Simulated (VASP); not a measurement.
# BW8C8 in VASP: further runs, part 2 of 2

VASP 6.6.1.

**3. Single point, LDA**

INCAR

```
PREC = Accurate ; ENCUT = 520
EDIFF = 1E-6 ; ISMEAR = -1
SIGMA = 0.1 ; LREAL = False
LASPH = True ; NELM = 120
ALGO = Normal ; ISIF = 2
LWAVE = False ; LCHARG = False
GGA = CA ; NBANDS = 88
GGA_COMPAT = False ; NELMDL = -8
```

KPOINTS

```
regular mesh
0
Gamma
  4 5 1
```

POSCAR

```
BW8C8
1.0
    5.7891000000      0.0000000000      0.0000000000
    0.0000000000      5.6642200000      0.0000000000
    0.0000000000      0.0000000000     17.1779230000
W C B
8 8 1
Direct
    0.0000000000      0.0000000000      0.0582143000
    0.2500842938      0.0000336431      0.1953233911
    0.0000000000      0.5000000000      0.0582143000
    0.2500337664      0.5000421277      0.1942285830
    0.5000000000      0.0000000000      0.0582143000
    0.7500882785      0.0000198544      0.2038362811
    0.5000000000      0.5000000000      0.0582143000
    0.7500543590      0.5000219182      0.1923655086
    0.0056071148      0.2473105914      0.1495144655
    0.4725159650      0.2535001887      0.2531833461
   -0.0072940720      0.7517537701      0.1416904892
    0.0274849527      0.7465005874      0.2532299241
    0.5074341880      0.2482391579      0.1416894544
    0.6928961453      0.2656844799      0.2927319566
    0.4945351376      0.7527151171      0.1495082307
    0.8070136702      0.7342372053      0.2927404647
    0.7499857625      0.4999430219      0.3217267058
```

Potentials or basis: VASP PAW LDA potentials, release 64 (W_sv, C, B).

On the command line:

```bash
$ cat potpaw_LDA.64/W_sv/POTCAR potpaw_LDA.64/C/POTCAR potpaw_LDA.64/B/POTCAR > POTCAR
$ mpirun -np 1 vasp_std > vasp.out
```

OUTCAR:

```text
PREC = Accurate
   ENCUT = 520
   EDIFF = 1E-6
   ISMEAR = -1
   LREAL = False
   LASPH = True
   NELM = 120
   ISIF = 2
   GGA = CA
   NELMDL = -8

 ion  position               nearest neighbor table
   1  0.000  0.000  0.058-  11 2.01   9 2.10   2 2.76   3 2.83   3 2.83   6 2.89   5 2.89   5 2.89

   2  0.250  0.000  0.195-   9 2.14  15 2.14  10 2.17  12 2.17  13 2.25  11 2.25   5 2.76   1 2.76
                             4 2.83   4 2.83   6 2.90   6 2.90
   3  0.000  0.500  0.058-  11 2.02   9 2.12   8 2.72   4 2.75   1 2.83   1 2.83   7 2.89   7 2.89

   4  0.250  0.500  0.194-  10 2.15  12 2.15   9 2.15  15 2.15  11 2.25  13 2.25   7 2.75   3 2.75
                             2 2.83   2 2.83   8 2.89   8 2.89
   5  0.500  0.000  0.058-  13 2.01  15 2.10   2 2.76   7 2.83   7 2.83   6 2.89   1 2.89   1 2.89

   6  0.750  0.000  0.204-  14 2.17  16 2.17   9 2.24  15 2.24  13 2.26  11 2.26  12 2.32  10 2.32
                             8 2.84   8 2.84   1 2.89   5 2.89   2 2.90   2 2.90
   7  0.500  0.500  0.058-  13 2.02  15 2.12   8 2.72   4 2.75   5 2.83   5 2.83   3 2.89   3 2.89

   8  0.750  0.500  0.192-  11 2.18  13 2.18  15 2.19   9 2.19  16 2.20  14 2.20  17 2.22  12 2.37
                            10 2.37   3 2.72   7 2.72   6 2.84   6 2.84   4 2.89   4 2.89
   9  0.006  0.247  0.150-   1 2.10   3 2.12   2 2.14   4 2.15   8 2.19   6 2.24
  10  0.473  0.254  0.253-  14 1.45  13 1.93   4 2.15   2 2.17   6 2.32   8 2.37
  11  0.993  0.752  0.142-  12 1.93   1 2.01   3 2.02   8 2.18   2 2.25   4 2.25   6 2.26
  12  0.027  0.747  0.253-  16 1.45  11 1.93   4 2.15   2 2.17   6 2.32   8 2.37
  13  0.507  0.248  0.142-  10 1.93   5 2.01   7 2.02   8 2.18   2 2.25   4 2.25   6 2.26
  14  0.693  0.266  0.293-  10 1.45  17 1.46   6 2.17   8 2.20
  15  0.495  0.753  0.150-   5 2.10   7 2.12   2 2.14   4 2.15   8 2.19   6 2.24
  16  0.807  0.734  0.293-  12 1.45  17 1.46   6 2.17   8 2.20
  17  0.750  0.500  0.322-  14 1.46  16 1.46   8 2.22

  LATTYP: Found a simple orthorhombic cell.
 ALAT       =     5.6642200000
 B/A-ratio  =     1.0220471662
 C/A-ratio  =     3.0327075926

  Lattice vectors:

 A1 = (   0.0000000000,  -5.6642200000,   0.0000000000)
 A2 = (   5.7891000000,   0.0000000000,   0.0000000000)
 A3 = (   0.0000000000,   0.0000000000,  17.1779230000)

Analysis of symmetry for initial positions (statically):
=====================================================================
 Subroutine PRICEL returns:
 Original cell was already a primitive cell.

 Routine SETGRP: Setting up the symmetry group for a
 simple orthorhombic supercell.

 Subroutine GETGRP returns: Found  1 space group operations
 (whereof  1 operations were pure point group operations)
 out of a pool of  8 trial point group operations.

The static configuration has the point symmetry C_1 .

Analysis of symmetry for dynamics (positions and initial velocities):
=====================================================================
 Subroutine PRICEL returns:
 Original cell was already a primitive cell.

 Routine SETGRP: Setting up the symmetry group for a
 simple orthorhombic supercell.

 Subroutine GETGRP returns: Found  1 space group operations
 (whereof  1 operations were pure point group operations)
 out of a pool of  8 trial point group operations.

The dynamic configuration has the point symmetry C_1 .

 Subroutine INISYM returns: Found  1 space group operations
[... 93 lines left out ...]
 -0.250000  0.400000  0.000000      2.000000
  0.500000  0.400000  0.000000      2.000000
   k-points           NKPTS =     11   k-points in BZ     NKDIM =     11   number of bands    NBANDS=     88
   number of dos      NEDOS =    301   number of ions     NIONS =     17
   total plane-waves  NPLWV = 258048
   dimension x,y,z NGX =    48 NGY =   42 NGZ =  128
   dimension x,y,z NGXF=    96 NGYF=   84 NGZF=  256
   ions per type =               8   8   1
   NGX,Y,Z   is equivalent  to a cutoff of  13.78, 12.33, 12.39 a.u.
   NGXF,Y,Z  is equivalent  to a cutoff of  27.57, 24.65, 24.78 a.u.
 SYSTEM =  unknown system
   PREC   = accura    normal or accurate (medium, high low for compatibility)
   ISTART =      0    job   : 0-new  1-cont  2-samecut
   ICHARG =      2    charge: 1-file 2-atom 10-const
   ISPIN  =      1    spin polarized calculation?
   LNONCOLLINEAR =      F non collinear calculations
   LSORBIT =      F    spin-orbit coupling
   LASPH  =      T    aspherical Exc in radial PAW
   ENCUT  =  520.0 eV  38.22 Ry    6.18 a.u.  10.76 10.53 31.94*2*pi/ulx,y,z
   NELM   =    120;   NELMIN=  2; NELMDL= -8     # of ELM steps
   EDIFF  = 0.1E-05   stopping-criterion for ELM
   LREAL  =      F    real-space projection
   EDIFFG = 0.1E-04   stopping-criterion for IOM
   NSW    =      0    number of steps for IOM
   IBRION =     -1    ionic relax: 0-MD 1-quasi-New 2-CG
   NFREE  =      0    steps in history (QN), initial steepest desc. (CG)
   ISIF   =      2    stress and relaxation
   ISYM   =      2    0-nonsym 1-usesym 2-fastsym
   POTIM  = 0.5000    time-step for ionic-motion
   TEBEG  =    0.0;   TEEND  =   0.0 temperature during run
   PSTRESS=    0.0 pullay stress
   NELECT =     147.0000    total number of electrons
   NUPDOWN=      -1.0000    fix difference up-down
   EMIN   =  10.00;   EMAX   =-10.00  energy-range for DOS
   EFERMI =   0.00;   METHOD = LEGACY
   ISMEAR =    -1;   SIGMA  =   0.10  broadening in eV -4-tet -1-fermi 0-gaus
   EFERMI_NEDOS =   21; number of points for ismear=-14 and -15
   IALGO  =     38    algorithm
   IMIX   =      4    mixing-type and parameters
     AMIX     =   0.40;   BMIX     =  1.00
     AMIX_MAG =   1.60;   BMIX_MAG =  1.00
  volume/ion in A,a.u.               =      33.13       223.60
  Fermi-wavevector in a.u.,A,eV,Ry     =   1.046181  1.976995 14.891493  1.094494
  Thomas-Fermi vector in A             =   2.181008
   LORBIT       =      0    0 simple, 1 ext, 2 COOP (PROOUT), +10 PAW based schemes
   GGA     = CA    functional components
   LHFCALC =     F    Hartree Fock is set to
   AEXX    =    0.0000 exact exchange contribution
   IVDW    =     0    specifies the selected vdW correction
   LEPSILON=     F    determine dielectric tensor
   LRPA    =     F    only Hartree local field effects (RPA)
 non-spin polarized calculation
  energy-cutoff  :      520.00
  volume of cell :      563.28
 maximum number of plane-waves:     15204
 NGX is ok and might be reduce to    48

 number of electron     146.9999990 magnetization

 Free energy of the ion-electron system (eV)
  ---------------------------------------------------
  ext. energy  EPLUGINS =         0.00000000
  ---------------------------------------------------
  free energy    TOTEN  =      -183.05033680 eV

  energy without entropy =     -182.79346828  energy(sigma->0) =     -182.92190254

 E-fermi :   0.3915     XC(G=0):  -5.5505

 val. band max:        0.3868300196   @ k =   0.0000   0.0000   0.0000
 cond. band min:       0.3948351255   @ k =   0.5000   0.4000   0.0000
 fundamental gap:      0.0080051058
 Fermi energy:         0.3914819458

 k-point     1 :       0.0000    0.0000    0.0000
  band No.  band energies     occupation
      1     -74.0603      2.00000
      2     -73.8184      2.00000
      3     -73.7362      2.00000
      4     -73.6464      2.00000
      5     -73.4768      2.00000
      6     -73.4495      2.00000
[... 957 lines left out ...]
     84       1.4992      0.00003
     85       1.8478      0.00000
 [bands above 85 left out]

------------------------ aborting loop because EDIFF is reached ----------------------------------------

  FORCE on cell =-STRESS in cart. coord.  units (eV):
  Direction    XX          YY          ZZ          XY          YZ          ZX
  --------------------------------------------------------------------------------------
  -------------------------------------------------------------------------------------
  Total      -14.5101123     -5.3778559      1.7516650     -0.2944098      0.0055762      0.0007594
  in kB      -41.2723825    -15.2967063      4.9824142     -0.8374156      0.0158609      0.0021601
  external PRESSURE =     -17.1955582 kB  Pullay stress =       0.0000000 kB

 VOLUME and BASIS-vectors are now :
 -----------------------------------------------------------------------------
  energy-cutoff  :      520.00
  volume of cell :      563.28
      direct lattice vectors                 reciprocal lattice vectors
     5.789100000  0.000000000  0.000000000     0.172738422  0.000000000  0.000000000
     0.000000000  5.664220000  0.000000000     0.000000000  0.176546815  0.000000000
     0.000000000  0.000000000 17.177923000     0.000000000  0.000000000  0.058214256

 POSITION                                       TOTAL-FORCE (eV/Angst)
 -----------------------------------------------------------------------------------
      0.00000      0.00000      1.00000        -0.210142      0.511835      0.167751
      1.44776      0.00019      3.35525        -0.007722     -0.006267      0.078361
      0.00000      2.83211      1.00000         0.180780     -0.453898     -0.463983
      1.44747      2.83235      3.33644        -0.000193      0.000241      0.077671
      2.89455      0.00000      1.00000         0.214951     -0.510876      0.166223
      4.34234      0.00011      3.50148        -0.005586     -0.004569      0.003274
[... 9 lines left out ...]
      4.67188      4.15888      5.02867        -0.040534      0.012734      0.108416
      4.34174      2.83179      5.52660        -0.000957      0.001594      0.065535
 -----------------------------------------------------------------------------------
    total drift:                                0.000004     -0.000007     -0.000126

  FREE ENERGIE OF THE ION-ELECTRON SYSTEM (eV)
  ---------------------------------------------------
  free  energy   TOTEN  =      -183.0503368030 eV

  energy  without entropy=     -182.7934682756  energy(sigma->0) =     -182.92190254
```

Run time: 31 min. Hardware: 1 thread of Oxide Virtual Turin-like, shared host; peak memory 0.64 GiB.

What came out:

| Property | Result |
| --- | --- |
| Free energy | -183.0503 eV |
| Largest force | 0.674 eV/Å |
| Band gap on the k mesh | zero (an odd number of electrons rules out a gap without spin polarisation) |

Forces on the atoms (eV/Å):
```
W   -0.210  0.512  0.168
W   -0.008 -0.006  0.078
W    0.181 -0.454 -0.464
W    0.000  0.000  0.078
W    0.215 -0.511  0.166
W   -0.006 -0.005  0.003
W   -0.178  0.455 -0.464
W   -0.004 -0.003 -0.009
C   -0.006 -0.005  0.010
C   -0.038 -0.009  0.040
C    0.009  0.003  0.030
C    0.041  0.011  0.035
C   -0.011  0.001  0.032
C    0.051 -0.007  0.110
C    0.005  0.004  0.012
C   -0.041  0.013  0.108
B   -0.001  0.002  0.066
```

Caveat: there is no dipole correction, which matters where the two faces differ; spin-orbit coupling is left out, which moves the levels of the heavy elements; an odd number of electrons without spin polarisation forces a metal; a magnetic or distorted state may lie lower.
